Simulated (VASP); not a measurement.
# Mg5O (P6/mmm) in VASP: single point with PBE

Aim: the single point of Mg5O with PBE.

All numbers are computed with VASP 6.6.1; they aren't measurements. Logs are shortened: lines on timing, memory, paths and dates and some standing lists are left out, and cuts for length are marked.

### Step 1. The cell of the first run

It takes space group P6/mmm (No. 191, hexagonal). The conventional cell has a = 5.904 Å, b = 5.904 Å, c = 6.651 Å, α = 90.00°, β = 90.00°, γ = 120.00°. Mg (site symmetry mmm) has 8 Mg at 2.95 to 3.32 Å within 3.9 Å. Mg (site symmetry 6mm) has 1 O at 1.81 Å within 2.4 Å. O (site symmetry 6/mmm) has 2 Mg at 1.81 Å within 2.4 Å.

The cell was generated, and may not be a known phase.

### Step 2. Single point, PBE

INCAR

```
SYSTEM = Mg5O
PREC = Accurate
ENCUT = 600
EDIFF = 1E-6
ISMEAR = 0
SIGMA = 0.2
LREAL = .False.
LASPH = .True.
NELM = 120
ALGO = Normal
ISIF = 2
LWAVE = .False.
LCHARG = .False.
GGA = PE
NBANDS = 17
GGA_COMPAT = .False.
```

KPOINTS

```
Automatic mesh
0
Gamma
  5 5 3
  0 0 0
```

POSCAR

```
Mg5O
1.0
    5.9042676126      0.0000000041      0.0000000000
   -2.9521338099      5.1132457412      0.0000000000
    0.0000000000      0.0000000000      6.6506077475
Mg O
5 1
Direct
    0.5000000000      0.0000000000      0.0000000000
    0.0000000000      0.5000000000      0.0000000000
    0.5000000000      0.5000000000      0.0000000000
    0.0000000000      0.0000000000      0.2273632983
    0.0000000000      0.0000000000      0.7726367017
    0.0000000000      0.0000000000      0.5000000000
```

Potentials or basis: VASP PAW PBE potentials, release 64 (Mg, O).

Started as:

```sh
cat potpaw_PBE.64/Mg/POTCAR potpaw_PBE.64/O/POTCAR > POTCAR
mpirun -np 1 vasp_std > vasp.out
```

OUTCAR:

```text
SYSTEM = Mg5O
   PREC = Accurate
   ENCUT = 600
   EDIFF = 1E-6
   ISMEAR = 0
   LREAL = .False.
   LASPH = .True.
   NELM = 120
   ISIF = 2
   GGA = PE

 ion  position               nearest neighbor table
   1  0.500  0.000  0.000-   2 2.95   2 2.95   3 2.95   3 2.95   4 3.32   4 3.32   5 3.32   5 3.32

   2  0.000  0.500  0.000-   1 2.95   1 2.95   3 2.95   3 2.95   4 3.32   5 3.32   4 3.32   5 3.32

   3  0.500  0.500  0.000-   2 2.95   2 2.95   1 2.95   1 2.95   4 3.32   5 3.32   4 3.32   5 3.32

   4  0.000  0.000  0.227-   6 1.81   5 3.02   3 3.32   3 3.32   1 3.32   1 3.32   2 3.32   2 3.32
                             5 3.63
   5  0.000  0.000  0.773-   6 1.81   4 3.02   3 3.32   3 3.32   1 3.32   1 3.32   2 3.32   2 3.32
                             4 3.63
   6  0.000  0.000  0.500-   4 1.81   5 1.81

  LATTYP: Found a hexagonal cell.
 ALAT       =     5.9042676126
 C/A-ratio  =     1.1264068948

  Lattice vectors:

 A1 = (   5.9042676126,   0.0000000041,   0.0000000000)
 A2 = (  -2.9521338099,   5.1132457412,   0.0000000000)
 A3 = (   0.0000000000,   0.0000000000,   6.6506077475)

Analysis of symmetry for initial positions (statically):
=====================================================================
 Subroutine PRICEL returns:
 Original cell was already a primitive cell.

 Routine SETGRP: Setting up the symmetry group for a
 hexagonal supercell.

 Subroutine GETGRP returns: Found 24 space group operations
 (whereof 24 operations were pure point group operations)
 out of a pool of 24 trial point group operations.

The static configuration has the point symmetry D_6h.

Analysis of symmetry for dynamics (positions and initial velocities):
=====================================================================
 Subroutine PRICEL returns:
 Original cell was already a primitive cell.

 Routine SETGRP: Setting up the symmetry group for a
 hexagonal supercell.

 Subroutine GETGRP returns: Found 24 space group operations
 (whereof 24 operations were pure point group operations)
 out of a pool of 24 trial point group operations.

The dynamic configuration has the point symmetry D_6h.

 Subroutine INISYM returns: Found 24 space group operations
 (whereof 24 operations are pure point group operations),
 and found     1 'primitive' translations

----------------------------------------------------------------------------------------

                                     Primitive cell

  volume of cell :     200.7817

  direct lattice vectors                    reciprocal lattice vectors
     5.904267613  0.000000004  0.000000000     0.169369017  0.097785248  0.000000000
    -2.952133810  5.113245741  0.000000000    -0.000000000  0.195570495  0.000000000
     0.000000000  0.000000000  6.650607747     0.000000000  0.000000000  0.150362198

  length of vectors
     5.904267613  5.904267613  6.650607747     0.195570495  0.195570495  0.150362198

  position of ions in fractional coordinates (direct lattice)
     0.500000000  0.000000000  0.000000000
     0.000000000  0.500000000  0.000000000
     0.500000000  0.500000000  0.000000000
     0.000000000  0.000000000  0.227363298
     0.000000000  0.000000000  0.772636702
     0.000000000  0.000000000  0.500000000

  ion indices of the primitive-cell ions
   primitive index   ion index
                 1           1
                 2           2
                 3           3
                 4           4
                 5           5
                 6           6

----------------------------------------------------------------------------------------

 KPOINTS: Automatic mesh

Automatic generation of k-mesh.
 Grid dimensions read from file:
 generate k-points for:    5    5    3

 Generating k-lattice:

  Cartesian coordinates                     Fractional coordinates (reciprocal lattice)
     0.033873803  0.019557050  0.000000000     0.200000000  0.000000000  0.000000000
    -0.000000000  0.039114099  0.000000000     0.000000000  0.200000000  0.000000000
     0.000000000  0.000000000  0.050120733     0.000000000  0.000000000  0.333333333

  Length of vectors
     0.039114099  0.039114099  0.050120733

  Shift w.r.t. Gamma in fractional coordinates (k-lattice)
     0.000000000  0.000000000  0.000000000

 Subroutine IBZKPT returns following result:
 ===========================================

 Found     10 irreducible k-points:

 Following reciprocal coordinates:
            Coordinates               Weight
  0.000000  0.000000  0.000000      1.000000
  0.200000  0.000000  0.000000      6.000000
  0.400000 -0.000000  0.000000      6.000000
  0.200000  0.200000  0.000000      6.000000
  0.400000  0.200000  0.000000      6.000000
  0.000000  0.000000  0.333333      2.000000
  0.200000  0.000000  0.333333     12.000000
  0.400000 -0.000000  0.333333     12.000000
  0.200000  0.200000  0.333333     12.000000
  0.400000  0.200000  0.333333     12.000000
   k-points           NKPTS =     10   k-points in BZ     NKDIM =     10   number of bands    NBANDS=     17
   number of dos      NEDOS =    301   number of ions     NIONS =      6
   total plane-waves  NPLWV = 124416
   dimension x,y,z NGX =    48 NGY =   48 NGZ =   54
   dimension x,y,z NGXF=    96 NGYF=   96 NGZF=  108
   ions per type =               5   1
   NGX,Y,Z   is equivalent  to a cutoff of  13.52, 13.52, 13.50 a.u.
   NGXF,Y,Z  is equivalent  to a cutoff of  27.03, 27.03, 27.00 a.u.
 SYSTEM =  Mg5O
   PREC   = accura    normal or accurate (medium, high low for compatibility)
   ISTART =      0    job   : 0-new  1-cont  2-samecut
   ICHARG =      2    charge: 1-file 2-atom 10-const
   ISPIN  =      1    spin polarized calculation?
   LNONCOLLINEAR =      F non collinear calculations
   LSORBIT =      F    spin-orbit coupling
   LASPH  =      T    aspherical Exc in radial PAW
   ENCUT  =  600.0 eV  44.10 Ry    6.64 a.u.  11.79 11.79 13.28*2*pi/ulx,y,z
   NELM   =    120;   NELMIN=  2; NELMDL= -5     # of ELM steps
   EDIFF  = 0.1E-05   stopping-criterion for ELM
   LREAL  =      F    real-space projection
   EDIFFG = 0.1E-04   stopping-criterion for IOM
   NSW    =      0    number of steps for IOM
   IBRION =     -1    ionic relax: 0-MD 1-quasi-New 2-CG
   NFREE  =      0    steps in history (QN), initial steepest desc. (CG)
   ISIF   =      2    stress and relaxation
   ISYM   =      2    0-nonsym 1-usesym 2-fastsym
   POTIM  = 0.5000    time-step for ionic-motion
   TEBEG  =    0.0;   TEEND  =   0.0 temperature during run
   PSTRESS=    0.0 pullay stress
   NELECT =      16.0000    total number of electrons
   NUPDOWN=      -1.0000    fix difference up-down
   EMIN   =  10.00;   EMAX   =-10.00  energy-range for DOS
   EFERMI =   0.00;   METHOD = LEGACY
   ISMEAR =     0;   SIGMA  =   0.20  broadening in eV -4-tet -1-fermi 0-gaus
   EFERMI_NEDOS =   21; number of points for ismear=-14 and -15
   IALGO  =     38    algorithm
   IMIX   =      4    mixing-type and parameters
     AMIX     =   0.40;   BMIX     =  1.00
     AMIX_MAG =   1.60;   BMIX_MAG =  1.00
  volume/ion in A,a.u.               =      33.46       225.82
  Fermi-wavevector in a.u.,A,eV,Ry     =   0.704488  1.331289  6.752613  0.496303
  Thomas-Fermi vector in A             =   1.789743
   LORBIT       =      0    0 simple, 1 ext, 2 COOP (PROOUT), +10 PAW based schemes
   GGA     = PE    functional components
   LHFCALC =     F    Hartree Fock is set to
   AEXX    =    0.0000 exact exchange contribution
   IVDW    =     0    specifies the selected vdW correction
   LEPSILON=     F    determine dielectric tensor
   LRPA    =     F    only Hartree local field effects (RPA)
 non-spin polarized calculation
 Gauss-broadening in eV      SIGMA  =   0.20
  energy-cutoff  :      600.00
  volume of cell :      200.78
 maximum number of plane-waves:      6752
 NGX is ok and might be reduce to    48

 number of electron      15.9999996 magnetization

 Free energy of the ion-electron system (eV)
  ---------------------------------------------------
  ext. energy  EPLUGINS =         0.00000000
  ---------------------------------------------------
  free energy    TOTEN  =       -13.53469045 eV

  energy without entropy =      -13.49277589  energy(sigma->0) =      -13.51373317

 E-fermi :  -0.1125     XC(G=0):  -6.4776

 val. band max:       -0.1742561158   @ k =   0.0000   0.0000   0.0000
 cond. band min:      -0.0915896566   @ k =   0.4000  -0.0000   0.3333
 fundamental gap:      0.0826664592
 Fermi energy:        -0.1124858017

 k-point     1 :       0.0000    0.0000    0.0000
  band No.  band energies     occupation
      1     -16.3675      2.00000
      2      -5.5490      2.00000
      3      -3.4408      2.00000
      4      -1.7972      2.00000
      5      -1.7972      2.00000
      6      -0.4278      1.97424
[... 9 lines left out ...]
     16       4.5340      0.00000
     17       4.5340      0.00000

 k-point     2 :       0.2000    0.0000    0.0000
  band No.  band energies     occupation
      1     -16.3672      2.00000
      2      -5.3242      2.00000
      3      -3.4138      2.00000
      4      -2.2150      2.00000
      5      -1.8583      2.00000
      6      -1.4458      2.00000
[... 9 lines left out ...]
     16       3.9975      0.00000
     17       5.4837      0.00000

 k-point     3 :       0.4000   -0.0000    0.0000
  band No.  band energies     occupation
      1     -16.3667      2.00000
      2      -4.6563      2.00000
      3      -3.5603      2.00000
      4      -3.3699      2.00000
      5      -1.9662      2.00000
      6      -1.6288      2.00000
[... 112 lines left out ...]
 k-point     9 :       0.2000    0.2000    0.3333
  band No.  band energies     occupation
      1     -16.3659      2.00000
      2      -4.9796      2.00000
      3      -3.3473      2.00000
      4      -2.5548      2.00000
      5      -2.3870      2.00000
      6      -1.8005      2.00000
[... 9 lines left out ...]
     16       4.7397      0.00000
     17       5.1732      0.00000

 k-point    10 :       0.4000    0.2000    0.3333
  band No.  band energies     occupation
      1     -16.3657      2.00000
      2      -4.3558      2.00000
      3      -3.8721      2.00000
      4      -3.0922      2.00000
      5      -2.5535      2.00000
      6      -1.8303      2.00000
[... 9 lines left out ...]
     16       5.4447      0.00000
     17       5.4893      0.00000

------------------------ aborting loop because EDIFF is reached ----------------------------------------

  FORCE on cell =-STRESS in cart. coord.  units (eV):
  Direction    XX          YY          ZZ          XY          YZ          ZX
  --------------------------------------------------------------------------------------
  -------------------------------------------------------------------------------------
  Total        0.5084580      0.5084580     -0.0326192     -0.0000000      0.0000000      0.0000000
  in kB        4.0573425      4.0573425     -0.2602913     -0.0000000      0.0000000      0.0000000
  external PRESSURE =       2.6181312 kB  Pullay stress =       0.0000000 kB

 VOLUME and BASIS-vectors are now :
 -----------------------------------------------------------------------------
  energy-cutoff  :      600.00
  volume of cell :      200.78
      direct lattice vectors                 reciprocal lattice vectors
     5.904267613  0.000000004  0.000000000     0.169369017  0.097785248  0.000000000
    -2.952133810  5.113245741  0.000000000    -0.000000000  0.195570495  0.000000000
     0.000000000  0.000000000  6.650607747     0.000000000  0.000000000  0.150362198

 POSITION                                       TOTAL-FORCE (eV/Angst)
 -----------------------------------------------------------------------------------
      2.95213      0.00000      0.00000         0.000000     -0.000000      0.000000
     -1.47607      2.55662      0.00000         0.000000     -0.000000      0.000000
      1.47607      2.55662      0.00000         0.000000     -0.000000      0.000000
      0.00000      0.00000      1.51210        -0.000000     -0.000000     -0.028418
      0.00000      0.00000      5.13850        -0.000000      0.000000      0.028418
      0.00000      0.00000      3.32530         0.000000     -0.000000      0.000000
 -----------------------------------------------------------------------------------
    total drift:                                0.000000      0.000000      0.000000

  FREE ENERGIE OF THE ION-ELECTRON SYSTEM (eV)
  ---------------------------------------------------
  free  energy   TOTEN  =       -13.5346904488 eV

  energy  without entropy=      -13.4927758856  energy(sigma->0) =      -13.51373317
```

Wall time 50 s (1 thread of Intel Xeon 8481C, shared host); peak memory 0.34 GiB.

Results:

* Free energy: -13.5347 eV
* Pressure: 0.3 GPa
* Largest force: 0.028 eV/Å
* Band gap on the k mesh: zero (bands 8 and 9 overlap by 1.13 eV)

Forces on the atoms (eV/Å):
```
Mg   0.000  0.000  0.000
Mg   0.000  0.000  0.000
Mg   0.000  0.000  0.000
Mg   0.000  0.000 -0.028
Mg   0.000  0.000  0.028
O    0.000  0.000  0.000
```

The gap in the log of VASP goes by the Fermi energy; the results here count the filled bands.